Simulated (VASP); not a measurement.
# MnO (Fm-3m) in VASP: notebook

The runs below take MnO through single point, with PBE.

Program: VASP 6.6.1. These are calculated values, not measurements. Logs are shortened: lines on timing, memory, paths and dates and some standing lists are left out, and cuts for length are marked.

### Step 1. The cell of the first run

The structure is cubic, space group Fm-3m (No. 225). The conventional cell has a = 4.408 Å, b = 4.408 Å, c = 4.408 Å, α = 90.00°, β = 90.00°, γ = 90.00°. Within 2.9 Å of Mn (site symmetry m-3m) lie 6 O at 2.20 Å. O (site symmetry m-3m) has 6 Mn at 2.20 Å within 2.9 Å.

### Step 2. Single point, PBE

Input file INCAR:

```
  ALGO = Normal
  EDIFF = 1E-7
  ENCUT = 520
  GGA = PE
  ISIF = 2
  ISMEAR = -1
  LASPH = T
  LCHARG = T
  LELF = T
  LREAL = F
  LVHAR = T
  LWAVE = F
  NBANDS = 16
  NELM = 100
  PREC = Accurate
  SIGMA = 0.1
```

Input file KPOINTS:

```
k-points
0
Gamma
  4 4 4
```

Input file POSCAR:

```
MnO
1.0
    0.0000000000      2.2040000000      2.2040000000
    2.2040000000      0.0000000000      2.2040000000
    2.2040000000      2.2040000000      0.0000000000
Mn O
1 1
Direct
    0.0000000000      0.0000000000      0.0000000000
    0.5000000000      0.5000000000      0.5000000000
```

Potentials or basis: VASP PAW PBE potentials, release 64 (Mn_pv, O).

Command:

```
$ cat potpaw_PBE.64/Mn_pv/POTCAR potpaw_PBE.64/O/POTCAR > POTCAR
$ mpirun -np 1 vasp_std > vasp.out
```

OUTCAR:

```text
EDIFF = 1E-7
   ENCUT = 520
   GGA = PE
   ISIF = 2
   ISMEAR = -1
   LASPH = T
   LREAL = F
   NELM = 100
   PREC = Accurate

 ion  position               nearest neighbor table
   1  0.000  0.000  0.000-   2 2.20   2 2.20   2 2.20   2 2.20   2 2.20   2 2.20
   2  0.500  0.500  0.500-   1 2.20   1 2.20   1 2.20   1 2.20   1 2.20   1 2.20

  LATTYP: Found a face centered cubic cell.
 ALAT       =     4.4080000000

  Lattice vectors:

 A1 = (   0.0000000000,   2.2040000000,   2.2040000000)
 A2 = (   2.2040000000,   0.0000000000,   2.2040000000)
 A3 = (   2.2040000000,   2.2040000000,   0.0000000000)

Analysis of symmetry for initial positions (statically):
=====================================================================
 Subroutine PRICEL returns:
 Original cell was already a primitive cell.

 Routine SETGRP: Setting up the symmetry group for a
 face centered cubic supercell.

 Subroutine GETGRP returns: Found 48 space group operations
 (whereof 48 operations were pure point group operations)
 out of a pool of 48 trial point group operations.

The static configuration has the point symmetry O_h .

Analysis of symmetry for dynamics (positions and initial velocities):
=====================================================================
 Subroutine PRICEL returns:
 Original cell was already a primitive cell.

 Routine SETGRP: Setting up the symmetry group for a
 face centered cubic supercell.

 Subroutine GETGRP returns: Found 48 space group operations
 (whereof 48 operations were pure point group operations)
 out of a pool of 48 trial point group operations.

The dynamic configuration has the point symmetry O_h .

 Subroutine INISYM returns: Found 48 space group operations
 (whereof 48 operations are pure point group operations),
 and found     1 'primitive' translations

----------------------------------------------------------------------------------------

                                     Primitive cell

  volume of cell :      21.4124

  direct lattice vectors                    reciprocal lattice vectors
     0.000000000  2.204000000  2.204000000    -0.226860254  0.226860254  0.226860254
     2.204000000  0.000000000  2.204000000     0.226860254 -0.226860254  0.226860254
     2.204000000  2.204000000  0.000000000     0.226860254  0.226860254 -0.226860254

  length of vectors
     3.116926691  3.116926691  3.116926691     0.392933486  0.392933486  0.392933486

  position of ions in fractional coordinates (direct lattice)
     0.000000000  0.000000000  0.000000000
     0.500000000  0.500000000  0.500000000

  ion indices of the primitive-cell ions
   primitive index   ion index
                 1           1
                 2           2

----------------------------------------------------------------------------------------

 KPOINTS: k-points

Automatic generation of k-mesh.
 Grid dimensions read from file:
 generate k-points for:    4    4    4

 Generating k-lattice:

  Cartesian coordinates                     Fractional coordinates (reciprocal lattice)
    -0.056715064  0.056715064  0.056715064     0.250000000  0.000000000  0.000000000
     0.056715064 -0.056715064  0.056715064     0.000000000  0.250000000  0.000000000
     0.056715064  0.056715064 -0.056715064     0.000000000  0.000000000  0.250000000

  Length of vectors
     0.098233372  0.098233372  0.098233372

  Shift w.r.t. Gamma in fractional coordinates (k-lattice)
     0.000000000  0.000000000  0.000000000

 Subroutine IBZKPT returns following result:
 ===========================================

 Found      8 irreducible k-points:

 Following reciprocal coordinates:
            Coordinates               Weight
  0.000000  0.000000  0.000000      1.000000
  0.250000  0.000000  0.000000      8.000000
  0.500000  0.000000  0.000000      4.000000
  0.250000  0.250000  0.000000      6.000000
  0.500000  0.250000  0.000000     24.000000
 -0.250000  0.250000  0.000000     12.000000
  0.500000  0.500000  0.000000      3.000000
 -0.250000  0.500000  0.250000      6.000000
   k-points           NKPTS =      8   k-points in BZ     NKDIM =      8   number of bands    NBANDS=     16
   number of dos      NEDOS =    301   number of ions     NIONS =      2
   total plane-waves  NPLWV =  13824
   dimension x,y,z NGX =    24 NGY =   24 NGZ =   24
   dimension x,y,z NGXF=    48 NGYF=   48 NGZF=   48
   ions per type =               1   1
   NGX,Y,Z   is equivalent  to a cutoff of  12.80, 12.80, 12.80 a.u.
   NGXF,Y,Z  is equivalent  to a cutoff of  25.60, 25.60, 25.60 a.u.
 SYSTEM =  unknown system
   PREC   = accura    normal or accurate (medium, high low for compatibility)
   ISTART =      0    job   : 0-new  1-cont  2-samecut
   ICHARG =      2    charge: 1-file 2-atom 10-const
   ISPIN  =      1    spin polarized calculation?
   LNONCOLLINEAR =      F non collinear calculations
   LSORBIT =      F    spin-orbit coupling
   LASPH  =      T    aspherical Exc in radial PAW
   ENCUT  =  520.0 eV  38.22 Ry    6.18 a.u.   5.80  5.80  5.80*2*pi/ulx,y,z
   NELM   =    100;   NELMIN=  2; NELMDL= -5     # of ELM steps
   EDIFF  = 0.1E-06   stopping-criterion for ELM
   LREAL  =      F    real-space projection
   EDIFFG = 0.1E-05   stopping-criterion for IOM
   NSW    =      0    number of steps for IOM
   IBRION =     -1    ionic relax: 0-MD 1-quasi-New 2-CG
   NFREE  =      0    steps in history (QN), initial steepest desc. (CG)
   ISIF   =      2    stress and relaxation
   ISYM   =      2    0-nonsym 1-usesym 2-fastsym
   POTIM  = 0.5000    time-step for ionic-motion
   TEBEG  =    0.0;   TEEND  =   0.0 temperature during run
   PSTRESS=    0.0 pullay stress
   NELECT =      19.0000    total number of electrons
   NUPDOWN=      -1.0000    fix difference up-down
   EMIN   =  10.00;   EMAX   =-10.00  energy-range for DOS
   EFERMI =   0.00;   METHOD = LEGACY
   ISMEAR =    -1;   SIGMA  =   0.10  broadening in eV -4-tet -1-fermi 0-gaus
   EFERMI_NEDOS =   21; number of points for ismear=-14 and -15
   IALGO  =     38    algorithm
   IMIX   =      4    mixing-type and parameters
     AMIX     =   0.40;   BMIX     =  1.00
     AMIX_MAG =   1.60;   BMIX_MAG =  1.00
  volume/ion in A,a.u.               =      10.71        72.25
  Fermi-wavevector in a.u.,A,eV,Ry     =   1.573154  2.972829 33.671862  2.474812
  Thomas-Fermi vector in A             =   2.674481
   LORBIT       =      0    0 simple, 1 ext, 2 COOP (PROOUT), +10 PAW based schemes
   GGA     = PE    functional components
   LHFCALC =     F    Hartree Fock is set to
   AEXX    =    0.0000 exact exchange contribution
   IVDW    =     0    specifies the selected vdW correction
   LEPSILON=     F    determine dielectric tensor
   LRPA    =     F    only Hartree local field effects (RPA)
 non-spin polarized calculation
  energy-cutoff  :      520.00
  volume of cell :       21.41
 maximum number of plane-waves:       588
   NGX = 11   NGY = 11   NGZ = 11

 number of electron      19.0000002 magnetization

 Free energy of the ion-electron system (eV)
  ---------------------------------------------------
  ext. energy  EPLUGINS =         0.00000000
  ---------------------------------------------------
  free energy    TOTEN  =       -14.50287217 eV

  energy without entropy =      -14.28741402  energy(sigma->0) =      -14.39514309

 E-fermi :   7.3709     XC(G=0): -12.1516

 val. band max:        7.3701043409   @ k =   0.5000   0.0000   0.0000
 cond. band min:       7.4399807039   @ k =   0.5000   0.2500   0.0000
 fundamental gap:      0.0698763630
 Fermi energy:         7.3709341863

 k-point     1 :       0.0000    0.0000    0.0000
  band No.  band energies     occupation
      1     -40.7504      2.00000
      2     -40.7504      2.00000
      3     -40.7504      2.00000
      4     -13.0234      2.00000
      5       3.5069      2.00000
      6       3.5069      2.00000
[... 8 lines left out ...]
     15      24.9305      0.00000
     16      24.9305      0.00000

 k-point     2 :       0.2500    0.0000    0.0000
  band No.  band energies     occupation
      1     -40.7892      2.00000
      2     -40.7552      2.00000
      3     -40.7552      2.00000
      4     -12.5706      2.00000
      5       1.0855      2.00000
      6       2.4482      2.00000
[... 8 lines left out ...]
     15      22.6864      0.00000
     16      22.6864      0.00000

 k-point     3 :       0.5000    0.0000    0.0000
  band No.  band energies     occupation
      1     -40.8277      2.00000
      2     -40.7600      2.00000
      3     -40.7599      2.00000
      4     -12.0627      2.00000
      5      -0.5495      2.00000
      6       1.7533      2.00000
[... 8 lines left out ...]
     15      20.4590      0.00000
     16      20.4590      0.00000

 k-point     4 :       0.2500    0.2500    0.0000
  band No.  band energies     occupation
      1     -40.7860      2.00000
      2     -40.7644      2.00000
      3     -40.7644      2.00000
      4     -12.4976      2.00000
      5       0.8656      2.00000
      6       2.8107      2.00000
[... 8 lines left out ...]
     15      20.0885      0.00000
     16      22.4327      0.00000

 k-point     5 :       0.5000    0.2500    0.0000
  band No.  band energies     occupation
      1     -40.8129      2.00000
      2     -40.7797      2.00000
      3     -40.7692      2.00000
      4     -12.0899      2.00000
      5       0.3159      2.00000
      6       1.5371      2.00000
[... 8 lines left out ...]
     15      17.9618      0.00000
     16      21.4914      0.00000

 k-point     6 :      -0.2500    0.2500    0.0000
  band No.  band energies     occupation
      1     -40.8052      2.00000
      2     -40.7815      2.00000
      3     -40.7600      2.00000
      4     -12.1660      2.00000
      5       0.2822      2.00000
      6       1.7125      2.00000
[... 8 lines left out ...]
     15      17.7707      0.00000
     16      21.9088      0.00000

 k-point     7 :       0.5000    0.5000    0.0000
  band No.  band energies     occupation
      1     -40.8192      2.00000
      2     -40.7784      2.00000
      3     -40.7784      2.00000
      4     -12.1118      2.00000
      5       0.5219      2.00000
      6       2.5497      2.00000
[... 8 lines left out ...]
     15      19.1454      0.00000
     16      22.1907      0.00000

 k-point     8 :      -0.2500    0.5000    0.2500
  band No.  band energies     occupation
      1     -40.7987      2.00000
      2     -40.7987      2.00000
      3     -40.7794      2.00000
      4     -12.0171      2.00000
      5       1.1719      2.00000
      6       1.1719      2.00000
[... 8 lines left out ...]
     15      16.6023      0.00000
     16      19.6260      0.00000

------------------------ aborting loop because EDIFF is reached ----------------------------------------

  FORCE on cell =-STRESS in cart. coord.  units (eV):
  Direction    XX          YY          ZZ          XY          YZ          ZX
  --------------------------------------------------------------------------------------
  -------------------------------------------------------------------------------------
  Total       -4.1880988     -4.1880988     -4.1880988      0.0000000      0.0000000      0.0000000
  in kB     -313.3738342   -313.3738342   -313.3738342      0.0000000      0.0000000      0.0000000
  external PRESSURE =    -313.3738342 kB  Pullay stress =       0.0000000 kB

 VOLUME and BASIS-vectors are now :
 -----------------------------------------------------------------------------
  energy-cutoff  :      520.00
  volume of cell :       21.41
      direct lattice vectors                 reciprocal lattice vectors
     0.000000000  2.204000000  2.204000000    -0.226860254  0.226860254  0.226860254
     2.204000000  0.000000000  2.204000000     0.226860254 -0.226860254  0.226860254
     2.204000000  2.204000000  0.000000000     0.226860254  0.226860254 -0.226860254

 POSITION                                       TOTAL-FORCE (eV/Angst)
 -----------------------------------------------------------------------------------
      0.00000      0.00000      0.00000        -0.000000     -0.000000     -0.000000
      2.20400      2.20400      2.20400         0.000000      0.000000      0.000000
 -----------------------------------------------------------------------------------
    total drift:                                0.000000     -0.000000     -0.000000

  FREE ENERGIE OF THE ION-ELECTRON SYSTEM (eV)
  ---------------------------------------------------
  free  energy   TOTEN  =       -14.5028721678 eV

  energy  without entropy=      -14.2874140158  energy(sigma->0) =      -14.39514309
```

Run time: 5.7 s. Hardware: 1 thread of AMD EPYC 7R13 (Zen 3), shared host; peak memory 0.1 GiB.

Results:

```
Free energy : -14.5029 eV
Pressure    : -31.3 GPa
```

Levels at points of the mesh, in eV from the Fermi level:
```csv
k point,band 7,band 8,band 9,band 10,band 11,band 12,band 13,band 14
"(0.00, 0.00, 0.00)",-3.86,-1.20,-1.20,-1.20,-0.63,-0.63,0.47,14.92
"(0.50, 0.00, 0.00)",-5.62,-0.17,-0.17,0.00,1.78,1.78,4.41,8.72
"(0.50, 0.50, 0.00)",-4.82,-2.44,-0.13,0.17,0.18,0.18,6.45,8.52
```

Caveat: the k points lie up to 0.62 Å⁻¹ apart; an odd number of electrons without spin polarisation forces a metal; a magnetic or distorted state may lie lower; the run has no spin polarisation; semilocal functionals often make such compounds metallic where correlation or magnetic order opens a gap, which also shifts bond lengths. With open d or f shells a metallic result of PBE can be an artefact of self-interaction; +U or a hybrid may open a gap.

[end of part 1 of 2]
